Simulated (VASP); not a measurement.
Crystal: GaH.

```
Ga H
1.0
     2.92635    0.00000    0.00000
     0.00000    4.71688    0.00000
     0.00000    0.00000    4.08846
Ga H
2 2
Direct
  0.50000 0.00000 0.89840
  0.00000 0.50000 0.10160
  0.00000 0.00000 0.39597
  0.50000 0.50000 0.60403
```

The cell was generated, and may not be a known phase.

- Program: VASP 6.6.1
- Task: relaxation of cell and atoms
- Functional: PBE
- Potentials or basis: VASP PAW PBE potentials, release 64 (Ga_d, H)
- Cutoff: 600 eV
- k mesh: 5 × 3 × 4
- Occupations: gaussian, width 0.15 eV
- Spin: no spin polarisation

At the start: pressure -6.4 GPa; volume 14.11 Å³/atom.

**Question.** How do energy, volume and symmetry change on relaxing?

**Answer.** Over 19 steps the energy falls by 217.2 meV/atom and the volume is 12.40 Å³/atom (-12.1 %); space group Pmmn (No. 59, to 0.1 Å) before and after.

Step by step:
| step | energy change (eV) | largest force (eV/Å) | pressure (GPa) | volume (Å³) |
| --- | --- | --- | --- | --- |
| 1 | 0.0000 | 0.4460 | -6.37 | 56.43 |
| 2 | -0.2708 | 0.4894 | -4.77 | 51.94 |
| 3 | -0.5568 | 0.3295 | -0.42 | 45.27 |
| 4 | 0.4280 | 0.3477 | 35.93 | 33.21 |
| 5 | -0.5775 | 0.3055 | 1.78 | 43.65 |
| 6 | -0.5820 | 0.3184 | 3.52 | 42.62 |
| 7 | -0.6462 | 0.3670 | 3.62 | 43.04 |
| 8 | -0.6614 | 0.3624 | 3.78 | 43.20 |
| 9 | -0.6410 | 0.2943 | 4.22 | 43.48 |
| 10 | -0.6623 | 0.3260 | 3.87 | 43.32 |
| 11 | -0.7200 | 0.3126 | -0.01 | 46.38 |
| 12 | -0.7246 | 0.3159 | -1.24 | 47.73 |
| 13 | -0.7673 | 0.3040 | -1.20 | 47.59 |
| 14 | -0.8027 | 0.2271 | 1.57 | 47.07 |
| 15 | -0.8100 | 0.1903 | 0.59 | 47.21 |
| 16 | -0.8334 | 0.1781 | 0.75 | 47.56 |
| 17 | -0.8604 | 0.1952 | 1.35 | 48.41 |
| 18 | -0.8665 | 0.0600 | -0.91 | 50.24 |
| 19 | -0.8688 | 0.0651 | -0.19 | 49.59 |

Final structure:
```
Ga H
1.0
     2.87879    0.00000    0.00000
     0.00000    4.95457    0.00000
     0.00000    0.00000    3.47681
Ga H
2 2
Direct
  0.50000 0.00000 0.87453
  0.00000 0.50000 0.12547
  0.00000 0.00000 0.53287
  0.50000 0.50000 0.46713
```

Caveat: the k points lie up to 0.45 Å⁻¹ apart in the final cell, too coarse for converged energies and pressures of a metal; the relaxation stopped at a loose force limit of 0.08 eV/Å, so its end isn't a converged minimum.

The PBE cell relaxation behind this (4 atoms in its input) needed 7.5 min of wall time on one MPI rank of Intel Xeon 8259CL. The command was `mpirun -np 1 vasp_std > vasp.out`. The host was shared with other jobs, which can slow a run.
